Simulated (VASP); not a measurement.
# Mg2PbN2 (P-3m1) in VASP: further runs

Mg2PbN2 is run at these levels: PBE; tasks: single point.

Everything below comes from runs of VASP 6.6.1. Logs are shortened: lines on timing, memory, paths and dates and some standing lists are left out, and cuts for length are marked.

## 1. The cell of the first run

Symmetry: P-3m1, No. 164, trigonal system. Conventional cell: a = 3.627 Å, b = 3.627 Å, c = 6.632 Å, α = 90.00°, β = 90.00°, γ = 120.00°. Within 3.8 Å of Pb (site symmetry -3m) lie 6 N at 2.88 Å and 6 Mg at 3.18 Å and 6 Pb at 3.63 Å. Within 2.8 Å of Mg (site symmetry 3m) lie 4 N at 2.14 to 2.26 Å and 3 Mg at 2.79 Å. N (site symmetry 3m) has 4 Mg at 2.14 to 2.26 Å and 3 Pb at 2.88 Å within 2.9 Å.

## 2. Single point, PBE

File INCAR:

```
SYSTEM = Mg2PbN2
ALGO = Normal
EDIFF = 1E-6
ENCUT = 600
GGA = PE
GGA_COMPAT = .FALSE.
ISIF = 2
ISMEAR = -1
LASPH = .TRUE.
LCHARG = .FALSE.
LREAL = .FALSE.
LWAVE = .FALSE.
NBANDS = 22
NELM = 120
PREC = Accurate
SIGMA = 0.05
```

File KPOINTS:

```
k-points
0
G
  7 7 4
  0 0 0
```

File POSCAR:

```
Mg2PbN2
1.0
    3.6268635271      0.0000000000      0.0000000000
   -1.8134317635      3.1409559505      0.0000000000
    0.0000000000      0.0000000000      6.6315509200
Pb Mg N
1 2 2
Direct
    0.0000000000      0.0000000000      0.5000000000
    0.3333333333      0.6666666667      0.8612240000
    0.6666666667      0.3333333333      0.1387760000
    0.3333333333      0.6666666667      0.2025450000
    0.6666666667      0.3333333333      0.7974550000
```

Potentials or basis: VASP PAW PBE potentials, release 64 (Pb_d, Mg, N).

Launch:

```
$ cat potpaw_PBE.64/Pb_d/POTCAR potpaw_PBE.64/Mg/POTCAR potpaw_PBE.64/N/POTCAR > POTCAR
$ mpirun -np 1 vasp_std > vasp.out
```

OUTCAR:

```text
SYSTEM = Mg2PbN2
   EDIFF = 1E-6
   ENCUT = 600
   GGA = PE
   ISIF = 2
   ISMEAR = -1
   LASPH = .TRUE.
   LREAL = .FALSE.
   NELM = 120
   PREC = Accurate

 ion  position               nearest neighbor table
   1  0.000  0.000  0.500-   4 2.88   5 2.88   4 2.88   5 2.88   5 2.88   4 2.88   2 3.18   3 3.18
                             2 3.18   3 3.18   2 3.18   3 3.18
   2  0.333  0.667  0.861-   5 2.14   5 2.14   5 2.14   4 2.26   3 2.79   3 2.79   3 2.79   1 3.18
                             1 3.18   1 3.18
   3  0.667  0.333  0.139-   4 2.14   4 2.14   4 2.14   5 2.26   2 2.79   2 2.79   2 2.79   1 3.18
                             1 3.18   1 3.18
   4  0.333  0.667  0.203-   3 2.14   3 2.14   3 2.14   2 2.26   1 2.88   1 2.88   1 2.88
   5  0.667  0.333  0.797-   2 2.14   2 2.14   2 2.14   3 2.26   1 2.88   1 2.88   1 2.88

  LATTYP: Found a hexagonal cell.
 ALAT       =     3.6268635271
 C/A-ratio  =     1.8284533924

  Lattice vectors:

 A1 = (   3.6268635271,   0.0000000000,   0.0000000000)
 A2 = (  -1.8134317635,   3.1409559505,   0.0000000000)
 A3 = (   0.0000000000,   0.0000000000,   6.6315509200)

Analysis of symmetry for initial positions (statically):
=====================================================================
 Subroutine PRICEL returns:
 Original cell was already a primitive cell.

 Routine SETGRP: Setting up the symmetry group for a
 hexagonal supercell.

 Subroutine GETGRP returns: Found 12 space group operations
 (whereof 12 operations were pure point group operations)
 out of a pool of 24 trial point group operations.

The static configuration has the point symmetry D_3d.

Analysis of symmetry for dynamics (positions and initial velocities):
=====================================================================
 Subroutine PRICEL returns:
 Original cell was already a primitive cell.

 Routine SETGRP: Setting up the symmetry group for a
 hexagonal supercell.

 Subroutine GETGRP returns: Found 12 space group operations
 (whereof 12 operations were pure point group operations)
 out of a pool of 24 trial point group operations.

The dynamic configuration has the point symmetry D_3d.

 Subroutine INISYM returns: Found 12 space group operations
 (whereof 12 operations are pure point group operations),
 and found     1 'primitive' translations

----------------------------------------------------------------------------------------

                                     Primitive cell

  volume of cell :      75.5454

[... 97 lines left out ...]
   NSW    =      0    number of steps for IOM
   IBRION =     -1    ionic relax: 0-MD 1-quasi-New 2-CG
   NFREE  =      0    steps in history (QN), initial steepest desc. (CG)
   ISIF   =      2    stress and relaxation
   ISYM   =      2    0-nonsym 1-usesym 2-fastsym
   POTIM  = 0.5000    time-step for ionic-motion
   TEBEG  =    0.0;   TEEND  =   0.0 temperature during run
   PSTRESS=    0.0 pullay stress
   NELECT =      28.0000    total number of electrons
   NUPDOWN=      -1.0000    fix difference up-down
   EMIN   =  10.00;   EMAX   =-10.00  energy-range for DOS
   EFERMI =   0.00;   METHOD = LEGACY
   ISMEAR =    -1;   SIGMA  =   0.05  broadening in eV -4-tet -1-fermi 0-gaus
   EFERMI_NEDOS =   21; number of points for ismear=-14 and -15
   IALGO  =     38    algorithm
   IMIX   =      4    mixing-type and parameters
     AMIX     =   0.40;   BMIX     =  1.00
     AMIX_MAG =   1.60;   BMIX_MAG =  1.00
  volume/ion in A,a.u.               =      15.11       101.96
  Fermi-wavevector in a.u.,A,eV,Ry     =   1.175957  2.222237 18.815156  1.382875
  Thomas-Fermi vector in A             =   2.312329
   LORBIT       =      0    0 simple, 1 ext, 2 COOP (PROOUT), +10 PAW based schemes
   GGA     = PE    functional components
   LHFCALC =     F    Hartree Fock is set to
   AEXX    =    0.0000 exact exchange contribution
   IVDW    =     0    specifies the selected vdW correction
   LEPSILON=     F    determine dielectric tensor
   LRPA    =     F    only Hartree local field effects (RPA)
 non-spin polarized calculation
  energy-cutoff  :      600.00
  volume of cell :       75.55
 maximum number of plane-waves:      2577
 NGX is ok and might be reduce to    30

 number of electron      27.9999998 magnetization

 Free energy of the ion-electron system (eV)
  ---------------------------------------------------
  ext. energy  EPLUGINS =         0.00000000
  ---------------------------------------------------
  free energy    TOTEN  =       -24.09466358 eV

  energy without entropy =      -24.09300426  energy(sigma->0) =      -24.09383392

 E-fermi :   5.4168     XC(G=0): -10.2579

 val. band max:        5.1322089537   @ k =   0.1429   0.0000   0.5000
 cond. band min:       5.4311460206   @ k =   0.0000   0.0000   0.5000
 fundamental gap:      0.2989370669
 Fermi energy:         5.4167903502

 k-point     1 :       0.0000    0.0000    0.0000
  band No.  band energies     occupation
      1     -11.8494      2.00000
      2     -11.8494      2.00000
      3     -11.7994      2.00000
      4     -11.6638      2.00000
      5     -11.6638      2.00000
      6      -8.6964      2.00000
[... 589 lines left out ...]
     21      13.5334      0.00000
     22      14.6739      0.00000

 [... further k-points ...]

------------------------ aborting loop because EDIFF is reached ----------------------------------------

  FORCE on cell =-STRESS in cart. coord.  units (eV):
  Direction    XX          YY          ZZ          XY          YZ          ZX
  --------------------------------------------------------------------------------------
  -------------------------------------------------------------------------------------
  Total       -0.4718492     -0.4718492     -0.9372685     -0.0000000      0.0000000      0.0000000
  in kB      -10.0070401    -10.0070401    -19.8777128     -0.0000000      0.0000000      0.0000000
  external PRESSURE =     -13.2972643 kB  Pullay stress =       0.0000000 kB

 VOLUME and BASIS-vectors are now :
 -----------------------------------------------------------------------------
  energy-cutoff  :      600.00
  volume of cell :       75.55
      direct lattice vectors                 reciprocal lattice vectors
     3.626863527  0.000000000  0.000000000     0.275720328  0.159187205  0.000000000
    -1.813431763  3.140955950  0.000000000     0.000000000  0.318374411  0.000000000
     0.000000000  0.000000000  6.631550920     0.000000000  0.000000000  0.150794288

 POSITION                                       TOTAL-FORCE (eV/Angst)
 -----------------------------------------------------------------------------------
      0.00000      0.00000      3.31578         0.000000      0.000000      0.000000
     -0.00000      2.09397      5.71125        -0.000000      0.000000     -0.009584
      1.81343      1.04699      0.92030        -0.000000     -0.000000      0.009584
     -0.00000      2.09397      1.34319        -0.000000     -0.000000     -0.037635
      1.81343      1.04699      5.28836         0.000000      0.000000      0.037635
 -----------------------------------------------------------------------------------
    total drift:                               -0.000000     -0.000000      0.000000

  FREE ENERGIE OF THE ION-ELECTRON SYSTEM (eV)
  ---------------------------------------------------
  free  energy   TOTEN  =       -24.0946635849 eV

  energy  without entropy=      -24.0930042641  energy(sigma->0) =      -24.09383392
```

OSZICAR:

```text
N       E                     dE             d eps       ncg     rms          rms(c)
DAV:   1     0.251822308627E+03    0.25182E+03   -0.14170E+04  1232   0.144E+03
DAV:   2     0.181406038878E+01   -0.25001E+03   -0.23388E+03  1276   0.368E+02
DAV:   3    -0.290523244879E+02   -0.30866E+02   -0.29768E+02  1672   0.125E+02
DAV:   4    -0.302912770761E+02   -0.12390E+01   -0.12360E+01  1426   0.262E+01
DAV:   5    -0.303260462273E+02   -0.34769E-01   -0.34760E-01  1664   0.487E+00    0.128E+01
DAV:   6    -0.245007102407E+02    0.58253E+01   -0.42258E+01  2018   0.482E+01    0.623E+00
DAV:   7    -0.241425867944E+02    0.35812E+00   -0.33672E+00  1332   0.100E+01    0.288E+00
DAV:   8    -0.241101387390E+02    0.32448E-01   -0.67390E-01  1406   0.522E+00    0.106E+00
DAV:   9    -0.240975284970E+02    0.12610E-01   -0.35748E-02  1504   0.131E+00    0.676E-01
DAV:  10    -0.240953534226E+02    0.21751E-02   -0.33524E-02  1482   0.103E+00    0.223E-01
DAV:  11    -0.240946984869E+02    0.65494E-03   -0.31747E-03  1400   0.409E-01    0.733E-02
DAV:  12    -0.240946667249E+02    0.31762E-04   -0.39456E-04  1574   0.114E-01    0.184E-02
DAV:  13    -0.240946644026E+02    0.23223E-05   -0.49389E-05  1636   0.446E-02    0.101E-02
DAV:  14    -0.240946635849E+02    0.81773E-06   -0.74317E-06  1394   0.180E-02
   1 F= -.24094664E+02 E0= -.24093834E+02  d E =-.165932E-02
```

stdout:

```text
POSCAR found type information on POSCAR PbMgN
 POSCAR found :  3 types and       5 ions
 scaLAPACK will be used
 LDA part: xc-table for (Slater+PW92), standard interpolation
 POSCAR, INCAR and KPOINTS ok, starting setup
 FFT: planning ... GRIDC
 FFT: planning ... GRID_SOFT
 FFT: planning ... GRID
 WAVECAR not read
 entering main loop
```

It took 72 s on 1 thread of Intel Xeon (Emerald Rapids), shared host; peak memory 0.25 GiB.

Results:

| Property | Result |
| --- | --- |
| Free energy | -24.0947 eV |
| Pressure | -1.3 GPa |
| Largest force | 0.038 eV/Å |
| Band gap on the k mesh | 0.12 eV (least direct gap 0.26 eV) |

Forces in eV/Å, atoms in the order of the input:
```
Pb   0.000  0.000  0.000
Mg   0.000  0.000 -0.010
Mg   0.000  0.000  0.010
N    0.000  0.000 -0.038
N    0.000  0.000  0.038
```

Stress tensor (GPa, compression positive):
```
-1.00  0.00  0.00
 0.00 -1.00  0.00
 0.00  0.00 -1.99
```

Caveat: spin-orbit coupling is left out, which moves the levels of the heavy elements.

(Part 1 of 2 ends here.)

The gap in the log of VASP goes by the Fermi energy; the results here count the filled bands.